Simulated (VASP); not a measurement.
# Os (P6_3/mmc) in VASP: notebook

Runs on Os. Level: BLYP. Tasks: single point.

Program: VASP 6.6.1. These are calculated values, not measurements. Logs are shortened: lines on timing, memory, paths and dates and some standing lists are left out, and cuts for length are marked.

### 1 The cell of the first run

It takes space group P6_3/mmc (No. 194, hexagonal). Conventional cell: a = 2.891 Å, b = 2.891 Å, c = 9.268 Å, α = 90.00°, β = 90.00°, γ = 120.00°. Os (site symmetry -3m) has 12 Os at 2.86 to 2.89 Å within 3.8 Å. Within 3.8 Å of Os (site symmetry -6m2) lie 12 Os at 2.86 to 2.89 Å.

### 2 Single point, BLYP (16.77 Å³/atom)

Contents of INCAR:

```
PREC = Accurate
ENCUT = 520
EDIFF = 1E-7
ISMEAR = -1
SIGMA = 0.1
LREAL = False
LASPH = True
NELM = 100
ALGO = Normal
ISIF = 2
LWAVE = False
LCHARG = True
GGA = B5
ALDAX = 1.0
AGGAX = 1.0
AGGAC = 1.0
ALDAC = 0.0
LELF = True
LVHAR = True
NBANDS = 24
```

Contents of KPOINTS:

```
regular mesh
0
Gamma
  15 15 4
```

Contents of POSCAR:

```
Os
1.0
    2.8907808157      0.0000000000      0.0000000000
   -1.4453904079      2.5034896232      0.0000000000
    0.0000000000      0.0000000000      9.2677878712
Os
4
Direct
    0.0000000000      1.0000000000      0.0000000000
    1.0000000000      1.0000000000      0.5000000000
    0.3333333333      0.6666666667      0.2500000000
    0.6666666667      0.3333333333      0.7500000000
```

Potentials or basis: VASP PAW PBE potentials, release 64 (Os).

Started as:

```console
> cat potpaw_PBE.64/Os/POTCAR > POTCAR
> mpirun -np 1 vasp_std > vasp.out
```

OUTCAR:

```text
PREC = Accurate
   ENCUT = 520
   EDIFF = 1E-7
   ISMEAR = -1
   LREAL = False
   LASPH = True
   NELM = 100
   ISIF = 2
   GGA = B5

 ion  position               nearest neighbor table
   1  0.000  0.000  0.000-   3 2.86   4 2.86   4 2.86   3 2.86   4 2.86   3 2.86
   2  0.000  0.000  0.500-   3 2.86   4 2.86   4 2.86   3 2.86   4 2.86   3 2.86
   3  0.333  0.667  0.250-   1 2.86   2 2.86   1 2.86   2 2.86   1 2.86   2 2.86
   4  0.667  0.333  0.750-   1 2.86   2 2.86   1 2.86   2 2.86   1 2.86   2 2.86

  LATTYP: Found a hexagonal cell.
 ALAT       =     2.8907808157
 C/A-ratio  =     3.2059808273

  Lattice vectors:

 A1 = (   2.8907808157,   0.0000000000,   0.0000000000)
 A2 = (  -1.4453904079,   2.5034896232,   0.0000000000)
 A3 = (   0.0000000000,   0.0000000000,   9.2677878712)

Analysis of symmetry for initial positions (statically):
=====================================================================
 Subroutine PRICEL returns:
 Original cell was already a primitive cell.

 Routine SETGRP: Setting up the symmetry group for a
 hexagonal supercell.

 Subroutine GETGRP returns: Found 24 space group operations
 (whereof 12 operations were pure point group operations)
 out of a pool of 24 trial point group operations.

The static configuration has the point symmetry D_3d.
 The point group associated with its full space group is D_6h.

Analysis of symmetry for dynamics (positions and initial velocities):
=====================================================================
 Subroutine PRICEL returns:
 Original cell was already a primitive cell.

 Routine SETGRP: Setting up the symmetry group for a
 hexagonal supercell.

 Subroutine GETGRP returns: Found 24 space group operations
 (whereof 12 operations were pure point group operations)
 out of a pool of 24 trial point group operations.

The dynamic configuration has the point symmetry D_3d.
 The point group associated with its full space group is D_6h.

 Subroutine INISYM returns: Found 24 space group operations
 (whereof 12 operations are pure point group operations),
 and found     1 'primitive' translations

----------------------------------------------------------------------------------------

                                     Primitive cell

  volume of cell :      67.0713

  direct lattice vectors                    reciprocal lattice vectors
     2.890780816  0.000000000  0.000000000     0.345927299  0.199721219  0.000000000
    -1.445390408  2.503489623  0.000000000     0.000000000  0.399442439  0.000000000
     0.000000000  0.000000000  9.267787871     0.000000000  0.000000000  0.107900614

  length of vectors
     2.890780816  2.890780816  9.267787871     0.399442439  0.399442439  0.107900614

  position of ions in fractional coordinates (direct lattice)
     0.000000000  0.000000000  0.000000000
     0.000000000  0.000000000  0.500000000
     0.333333333  0.666666667  0.250000000
     0.666666667  0.333333333  0.750000000

  ion indices of the primitive-cell ions
   primitive index   ion index
                 1           1
                 2           2
                 3           3
                 4           4

----------------------------------------------------------------------------------------

 KPOINTS: regular mesh

Automatic generation of k-mesh.
 Grid dimensions read from file:
 generate k-points for:   15   15    4

 Generating k-lattice:

  Cartesian coordinates                     Fractional coordinates (reciprocal lattice)
     0.023061820  0.013314748  0.000000000     0.066666667  0.000000000  0.000000000
     0.000000000  0.026629496  0.000000000     0.000000000  0.066666667  0.000000000
     0.000000000  0.000000000  0.026975153     0.000000000  0.000000000  0.250000000

  Length of vectors
     0.026629496  0.026629496  0.026975153

  Shift w.r.t. Gamma in fractional coordinates (k-lattice)
     0.000000000  0.000000000  0.000000000

 Subroutine IBZKPT returns following result:
 ===========================================

 Found     81 irreducible k-points:

 Following reciprocal coordinates:
            Coordinates               Weight
  0.000000  0.000000  0.000000      1.000000
  0.066667 -0.000000  0.000000      6.000000
  0.133333 -0.000000  0.000000      6.000000
  0.200000 -0.000000  0.000000      6.000000
  0.266667 -0.000000  0.000000      6.000000
  0.333333 -0.000000  0.000000      6.000000
[... 16 lines left out ...]
  0.333333  0.200000  0.000000     12.000000
  0.400000  0.200000  0.000000      6.000000
 [... further k-points ...]
   k-points           NKPTS =     81   k-points in BZ     NKDIM =     81   number of bands    NBANDS=     24
   number of dos      NEDOS =    301   number of ions     NIONS =      4
   total plane-waves  NPLWV =  40320
   dimension x,y,z NGX =    24 NGY =   24 NGZ =   70
   dimension x,y,z NGXF=    48 NGYF=   48 NGZF=  140
   ions per type =               4
   NGX,Y,Z   is equivalent  to a cutoff of  13.80, 13.80, 12.56 a.u.
   NGXF,Y,Z  is equivalent  to a cutoff of  27.60, 27.60, 25.11 a.u.
 SYSTEM =  unknown system
   PREC   = accura    normal or accurate (medium, high low for compatibility)
   ISTART =      0    job   : 0-new  1-cont  2-samecut
   ICHARG =      2    charge: 1-file 2-atom 10-const
   ISPIN  =      1    spin polarized calculation?
   LNONCOLLINEAR =      F non collinear calculations
   LSORBIT =      F    spin-orbit coupling
   LASPH  =      T    aspherical Exc in radial PAW
   ENCUT  =  520.0 eV  38.22 Ry    6.18 a.u.   5.37  5.37 17.23*2*pi/ulx,y,z
   NELM   =    100;   NELMIN=  2; NELMDL= -5     # of ELM steps
   EDIFF  = 0.1E-06   stopping-criterion for ELM
   LREAL  =      F    real-space projection
   EDIFFG = 0.1E-05   stopping-criterion for IOM
   NSW    =      0    number of steps for IOM
   IBRION =     -1    ionic relax: 0-MD 1-quasi-New 2-CG
   NFREE  =      0    steps in history (QN), initial steepest desc. (CG)
   ISIF   =      2    stress and relaxation
   ISYM   =      2    0-nonsym 1-usesym 2-fastsym
   POTIM  = 0.5000    time-step for ionic-motion
   TEBEG  =    0.0;   TEEND  =   0.0 temperature during run
   PSTRESS=    0.0 pullay stress
   NELECT =      32.0000    total number of electrons
   NUPDOWN=      -1.0000    fix difference up-down
   EMIN   =  10.00;   EMAX   =-10.00  energy-range for DOS
   EFERMI =   0.00;   METHOD = LEGACY
   ISMEAR =    -1;   SIGMA  =   0.10  broadening in eV -4-tet -1-fermi 0-gaus
   EFERMI_NEDOS =   21; number of points for ismear=-14 and -15
   IALGO  =     38    algorithm
   IMIX   =      4    mixing-type and parameters
     AMIX     =   0.40;   BMIX     =  1.00
     AMIX_MAG =   1.60;   BMIX_MAG =  1.00
  volume/ion in A,a.u.               =      16.77       113.15
  Fermi-wavevector in a.u.,A,eV,Ry     =   1.279222  2.417378 22.264684  1.636408
  Thomas-Fermi vector in A             =   2.411720
   LORBIT       =      0    0 simple, 1 ext, 2 COOP (PROOUT), +10 PAW based schemes
   GGA     = B5    functional components
   LHFCALC =     F    Hartree Fock is set to
   AEXX    =    0.0000 exact exchange contribution
   IVDW    =     0    specifies the selected vdW correction
   LEPSILON=     F    determine dielectric tensor
   LRPA    =     F    only Hartree local field effects (RPA)
 non-spin polarized calculation
  energy-cutoff  :      520.00
  volume of cell :       67.07
 maximum number of plane-waves:      1847
 NGX is ok and might be reduce to    24

 number of electron      32.0000001 magnetization

 Free energy of the ion-electron system (eV)
  ---------------------------------------------------
  ext. energy  EPLUGINS =         0.00000000
  ---------------------------------------------------
  free energy    TOTEN  =       -37.66835993 eV

  energy without entropy =      -37.52223584  energy(sigma->0) =      -37.59529789

 E-fermi :   7.4967     XC(G=0): -12.3362

 val. band max:        7.4920654472   @ k =   0.2667   0.2667   0.0000
 cond. band min:       7.5084748747   @ k =   0.1333   0.0667   0.2500
 fundamental gap:      0.0164094275
 Fermi energy:         7.4967377467

 k-point     1 :       0.0000    0.0000    0.0000
  band No.  band energies     occupation
      1      -1.6713      2.00000
      2       0.3818      2.00000
      3       0.3883      2.00000
      4       1.3344      2.00000
      5       4.6887      2.00000
      6       4.7081      2.00000
[... 16 lines left out ...]
     23       9.0794      0.00000
     24       9.0794      0.00000

 k-point     2 :       0.0667   -0.0000    0.0000
  band No.  band energies     occupation
      1      -1.5206      2.00000
      2       0.5229      2.00000
      3       0.5291      2.00000
      4       1.4722      2.00000
      5       4.4748      2.00000
      6       4.6080      2.00000
[... 16 lines left out ...]
     23       9.1020      0.00000
     24       9.8933      0.00000

 k-point     3 :       0.1333   -0.0000    0.0000
  band No.  band energies     occupation
      1      -1.0838      2.00000
      2       0.9120      2.00000
      3       0.9172      2.00000
      4       1.8516      2.00000
      5       4.0836      2.00000
      6       4.3578      2.00000
[... 16 lines left out ...]
     23       9.1658      0.00000
     24      11.2212      0.00000

 k-point     4 :       0.2000   -0.0000    0.0000
  band No.  band energies     occupation
      1      -0.4123      2.00000
      2       1.4178      2.00000
      3       1.4214      2.00000
      4       2.3367      2.00000
      5       3.7390      2.00000
      6       4.0424      2.00000
[... 16 lines left out ...]
     23       9.2535      0.00000
     24      12.6295      0.00000

 k-point     5 :       0.2667   -0.0000    0.0000
  band No.  band energies     occupation
      1       0.3825      2.00000
      2       1.7661      2.00000
      3       1.7896      2.00000
      4       2.5950      2.00000
      5       3.5587      2.00000
      6       3.6989      2.00000
[... 451 lines left out ...]
 k-point    22 :       0.2667    0.2000    0.0000
  band No.  band energies     occupation
      1       2.1319      2.00000
      2       2.3278      2.00000
      3       2.5495      2.00000
      4       3.1136      2.00000
      5       3.1664      2.00000
      6       3.6046      2.00000
[... 16 lines left out ...]
     23      11.0728      0.00000
     24      14.4649      0.00000

 k-point    23 :       0.3333    0.2000    0.0000
  band No.  band energies     occupation
      1       2.1617      2.00000
      2       2.2393      2.00000
      3       2.9157      2.00000
      4       3.1722      2.00000
      5       3.2729      2.00000
      6       3.5697      2.00000
[... 16 lines left out ...]
     23      12.2715      0.00000
     24      13.2501      0.00000

 k-point    24 :       0.4000    0.2000    0.0000
  band No.  band energies     occupation
      1       2.1524      2.00000
      2       2.1910      2.00000
      3       2.8558      2.00000
      4       3.4437      2.00000
      5       3.4671      2.00000
      6       3.5670      2.00000
[... 16 lines left out ...]
     23      12.8421      0.00000
     24      13.1022      0.00000

 [... further k-points ...]
[... 5 lines left out ...]
  --------------------------------------------------------------------------------------
  -------------------------------------------------------------------------------------
  Total      -11.5859457    -11.5859457    -11.6820145      0.0000000      0.0000000      0.0000000
  in kB     -276.7610874   -276.7610874   -279.0559443      0.0000000      0.0000000      0.0000000
  external PRESSURE =    -277.5260397 kB  Pullay stress =       0.0000000 kB

 VOLUME and BASIS-vectors are now :
 -----------------------------------------------------------------------------
  energy-cutoff  :      520.00
  volume of cell :       67.07
      direct lattice vectors                 reciprocal lattice vectors
     2.890780816  0.000000000  0.000000000     0.345927299  0.199721219  0.000000000
    -1.445390408  2.503489623  0.000000000     0.000000000  0.399442439  0.000000000
     0.000000000  0.000000000  9.267787871     0.000000000  0.000000000  0.107900614

 POSITION                                       TOTAL-FORCE (eV/Angst)
 -----------------------------------------------------------------------------------
      0.00000      0.00000      0.00000        -0.000000      0.000000     -0.000000
      0.00000      0.00000      4.63389        -0.000000      0.000000     -0.000000
     -0.00000      1.66899      2.31695        -0.000000      0.000000      0.000000
      1.44539      0.83450      6.95084         0.000000     -0.000000     -0.000000
 -----------------------------------------------------------------------------------
    total drift:                               -0.000000      0.000000      0.000000

  FREE ENERGIE OF THE ION-ELECTRON SYSTEM (eV)
  ---------------------------------------------------
  free  energy   TOTEN  =       -37.6683599343 eV

  energy  without entropy=      -37.5222358413  energy(sigma->0) =      -37.59529789
```

Run time: 3.5 min. Hardware: 1 thread of AMD EPYC 7R13, shared host; peak memory 0.25 GiB.

Results:

- Free energy: -37.6684 eV
- Pressure: -27.8 GPa
- Band gap on the k mesh: zero (bands 16 and 17 overlap by 2.67 eV)

Levels at points of the mesh, in eV from the Fermi level:
```csv
k point,band 12,band 13,band 14,band 15,band 16,band 17,band 18,band 19,band 20,band 21
"(0.00, 0.00, 0.00)",-2.01,-2.01,-1.92,-1.92,-0.69,-0.69,-0.01,-0.01,0.30,0.64
"(0.00, 0.00, 0.50)",-2.20,-2.20,-2.20,-1.45,-1.45,-0.31,-0.31,-0.31,-0.31,1.13
```

Caveat: the cell stands under tension; the PAW data sets were made with another functional, which shifts forces and pressure a little; spin-orbit coupling is left out, which moves the levels of the heavy elements.

### 3 Single point, BLYP

This run uses another cell than the first one, of 14.97 Å³/atom.

Contents of INCAR:

```
AGGAC = 1.0 ; AGGAX = 1.0
ALDAC = 0.0 ; ALDAX = 1.0
ALGO = Normal ; EDIFF = 1E-7
ENCUT = 520 ; GGA = B5
ISIF = 2 ; ISMEAR = -1
LASPH = True ; LCHARG = False
LREAL = False ; LWAVE = False
NBANDS = 24 ; NELM = 100
PREC = Accurate ; SIGMA = 0.1
```

Contents of KPOINTS:

```
k-points
0
Gamma
  17 17 5
```

Contents of POSCAR:

```
Os
1.0
    2.7836149247      0.0000000000      0.0000000000
   -1.3918074624      2.4106812392      0.0000000000
    0.0000000000      0.0000000000      8.9242160794
Os
4
Direct
    0.0000000000      1.0000000000      0.0000000000
    1.0000000000      1.0000000000      0.5000000000
    0.3333333333      0.6666666667      0.2500000000
    0.6666666667      0.3333333333      0.7500000000
```

Potentials or basis: VASP PAW PBE potentials, release 64 (Os).

Started as:

```console
> cat potpaw_PBE.64/Os/POTCAR > POTCAR
> mpirun -np 1 vasp_std > vasp.out
```

Wall time 3.8 min (1 thread of AMD EPYC 7R13, shared host); peak memory 0.26 GiB.

It converged, with:

```
Free energy            : -38.3108 eV
Pressure               : 2.5 GPa
Band gap on the k mesh : zero (bands 16 and 17 overlap by 3.34 eV)
```

Stress tensor (GPa, compression positive):
```
2.28 0.00 0.00
0.00 2.28 0.00
0.00 0.00 2.89
```

Levels at points of the mesh, in eV from the Fermi level:
```
           k point  band 13  band 14  band 15  band 16  band 17  band 18  band 19  band 20
(0.00, 0.00, 0.00)    -2.37    -2.26    -2.26    -0.79    -0.79     0.01     0.01     0.22
```

Caveat: the PAW data sets were made with another functional, which shifts forces and pressure a little; spin-orbit coupling is left out, which moves the levels of the heavy elements.
